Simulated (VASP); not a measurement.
Set up this calculation in VASP 6.6.1, as the native input.

| Item | Value |
| --- | --- |
| Task | single point |
| Functional | r2SCAN |
| Potentials or basis | VASP PAW PBE potentials, release 64 (Ga_d, As, In_d) |
| Cutoff | 520 eV |
| k mesh | 2 × 2 × 2 |
| Occupations | fermi-dirac, width 0.052 eV |
| Spin | no spin polarisation |
| Dipole correction | no |
| Further INCAR settings | LREAL = Auto; ALGO = Normal; EDIFF = 1e-07; NBANDS = 86 |

Crystal: InGaAs2.

```
Ga As In
1.0
     8.32825    0.00000    0.00000
     0.00000    8.32825    0.00000
     0.00000    0.00000    5.92510
Ga As In
4 8 4
Direct
  0.99516 0.00095 0.99189
  0.99160 0.50182 0.99342
  0.49388 0.00298 0.99763
  0.50087 0.50580 0.99478
  0.98858 0.24447 0.22523
  0.24475 0.00299 0.76584
  0.99538 0.75025 0.24034
  0.25002 0.50231 0.75939
  0.50050 0.25773 0.22807
  0.74994 0.00821 0.76778
  0.49669 0.75287 0.23106
  0.76623 0.49073 0.77426
  0.25393 0.25143 0.50929
  0.25405 0.74947 0.49575
  0.74644 0.24381 0.50882
  0.75060 0.74081 0.50422
```

One way to write it, as run:

POSCAR

```
InGaAs2
1.0
    8.3282470000      0.0000000000      0.0000000000
    0.0000000000      8.3282470000      0.0000000000
    0.0000000000      0.0000000000      5.9251040000
Ga As In
4 8 4
Direct
   -0.0048375126      0.0009530217     -0.0081056805
   -0.0083976856      0.5018196506     -0.0065764247
    0.4938829264      0.0029797387     -0.0023741355
    0.5008675895      0.5057994798     -0.0052162797
   -0.0114219715      0.2444719759      0.2252279454
    0.2447537879      0.0029899449      0.7658436038
   -0.0046192194      0.7502486418      0.2403409290
    0.2500151593      0.5023096697      0.7593902149
    0.5005011259      0.2577255454      0.2280712710
    0.7499398133      0.0082145738      0.7677762281
    0.4966919209      0.7528658792      0.2310621046
    0.7662251132      0.4907294416      0.7742625277
    0.2539317098      0.2514298627      0.5092897947
    0.2540462597      0.7494712873      0.4957545049
    0.7464449601      0.2438079706      0.5088173980
    0.7506021375      0.7408122021      0.5042232170
```

INCAR.step1

```
SYSTEM = InGaAs2
PREC     = Accurate       ! precision mode
ENCUT    = 520            ! plane-wave cutoff, eV
ISMEAR   = -1             ! smearing method
SIGMA    = 0.052          ! smearing width, eV
LREAL    = Auto         
LASPH    = .True.         ! aspherical terms in the spheres
NELM     = 80             ! most SCF steps
NBANDS   = 86             ! bands
GGA      = PE             ! functional
ALGO     = Normal         ! electronic algorithm
EDIFF    = 1E-4           ! SCF threshold, eV
LWAVE    = .True.         ! write WAVECAR
LCHARG   = .False.        ! write CHGCAR
```

INCAR.step2

```
SYSTEM = InGaAs2
PREC     = Accurate       ! precision mode
ENCUT    = 520            ! plane-wave cutoff, eV
EDIFF    = 1E-7           ! SCF threshold, eV
ISMEAR   = -1             ! smearing method
SIGMA    = 0.052          ! smearing width, eV
LREAL    = Auto         
LASPH    = .True.         ! aspherical terms in the spheres
NELM     = 80             ! most SCF steps
ALGO     = Normal         ! electronic algorithm
ISIF     = 2              ! what is computed and relaxed
LWAVE    = .False.        ! write WAVECAR
LCHARG   = .True.         ! write CHGCAR
METAGGA  = R2SCAN         ! meta-GGA
LMIXTAU  = .True.       
LELF     = .True.         ! ELF
LVHAR    = .True.       
NBANDS   = 86             ! bands
ISTART   = 1
```

KPOINTS

```
Automatic mesh
0
Gamma
  2 2 2
  0 0 0
```

Potentials or basis: VASP PAW PBE potentials, release 64 (Ga_d, As, In_d).

Command:

```sh
$ cat potpaw_PBE.64/Ga_d/POTCAR potpaw_PBE.64/As/POTCAR potpaw_PBE.64/In_d/POTCAR > POTCAR
$ cp INCAR.step1 INCAR
$ mpirun -np 1 vasp_std > vasp.out
$ cp INCAR.step2 INCAR
$ mpirun -np 1 vasp_std > vasp.out
```

It gave:

| Item | Value |
| --- | --- |
| Pressure | 0.2 GPa |
| Largest force | 2.121 eV/Å |
| Band gap on the k mesh | 0.21 eV |

Caveat: the k points lie up to 0.53 Å⁻¹ apart; the atoms stand as in a frame of molecular dynamics; the PAW data sets were made with another functional, which shifts forces and pressure a little; spin-orbit coupling is left out, which moves the levels of the heavy elements.

Wall time 20 min on 1 thread of AMD EPYC 9R45 96-Core Processor (Zen 5) (shared host), peak memory 0.59 GiB.
